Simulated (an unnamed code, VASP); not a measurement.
## Two plane-wave programs on BAs

```xyz
2
Lattice="0.0000 2.3896 2.3547 2.3896 0.0000 2.3547 2.3896 2.3896 0.0000" Properties=species:S:1:pos:R:3 pbc="T T T"
B     0.0000    0.0000    0.0000
As    1.1948    1.1948    1.1774
```

Change from the starting cell: strained cell.

Alike in both runs: task relaxation of the atoms; functional LDA; k mesh 8 × 8 × 8; occupations gaussian, width 0.02 eV; no spin polarisation.

|  | VASP | unnamed code |
| --- | --- | --- |
| version | VASP 6.6.1 | unnamed code |
| potentials or method | VASP PAW LDA potentials, release 64 (B, As) | scalar-relativistic, plane waves, PAW |
| plane-wave cutoff (eV) | 450 | 420 |
| valence electrons in the cell | 8 | 18 |

|  | VASP | unnamed code | unnamed code less VASP |
| --- | --- | --- | --- |
| gap on the k mesh at the Fermi level, each at its own relaxed structure (eV) | 0.90 | 0.91 | +0.008 |

The unnamed code warns that its potentials were made for another functional, while VASP's fit it. LDA's correlation is that of Perdew and Zunger in VASP and of Perdew and Wang (1992) in the unnamed code. VASP's potentials hold 8 valence electrons a cell and the unnamed code's 18, so a difference there can come from the potentials and not from the codes. The unnamed code's warnings: stress scf threshold loose.

Noted on VASP's run: the relaxation stopped at its first step, so nothing moved.

How long it took:

|  | VASP | unnamed code |
| --- | --- | --- |
| wall time | not given | 0.75 s |
| run on | 1 core | 4 threads |
| processor | Intel Xeon 8259CL | AMD EPYC 7R13 (Zen 3) |
| launch command | `mpirun -np 1 vasp_std > vasp.out` | `dft run input.yaml --threads 4 --pin off --max-ram 10240MiB --backend cpu --events-out ev --progress --plain --runs-dir out` |

Each time is that of a single run on a host shared with other jobs, which can slow it. The unnamed code's time covers its whole relaxation. The unnamed code was a development build.
